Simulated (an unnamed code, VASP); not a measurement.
# Two plane-wave programs on AlN

```
Al N
1.0
     3.31212    0.00000    0.00000
    -1.65606    2.86838    0.00000
     0.00000    0.00000    4.18756
Al N
2 2
Cartesian
  0.0000 1.9123 3.1407
  1.6561 0.9561 1.0469
  0.0000 1.9123 1.0469
  1.6561 0.9561 3.1407
```

Alike in both runs: task relaxation of cell and atoms; functional LDA; k mesh 9 × 9 × 6; occupations gaussian, width 0.1 eV; no spin polarisation.

|  | VASP | unnamed code |
| --- | --- | --- |
| version | VASP 6.6.1 | unnamed code |
| potentials or method | VASP PAW LDA potentials, release 64 (Al, N), cutoff 600 eV | scalar-relativistic, plane waves, PAW |
| valence electrons in the cell | 16 | 16 |

```tsv
	VASP	unnamed code	unnamed code less VASP
gap on the k mesh at the Fermi level, each at its own relaxed structure (eV)	3.61	3.61	+0.002
relaxed volume (Å³/atom)	9.55	9.53	-0.013
relaxed cell length with the largest relative difference (Å)	4.113	4.108	-0.0046
```

LDA's correlation is that of Perdew and Zunger in VASP and of Perdew and Wang (1992) in the unnamed code.

Run times:

- unnamed code: 1.2 s of wall time on 4 threads of an AMD EPYC 9R45 (Zen 5), started by `dft run input.yaml --threads 4 --pin off --max-ram 10240MiB --backend cpu --events-out ev --progress --plain --runs-dir out`.

Each time is that of a single run on a shared host, so it is rough. The unnamed code's time covers its whole relaxation, of 5 steps. The unnamed code was a development build. These times show the scale of the cost.
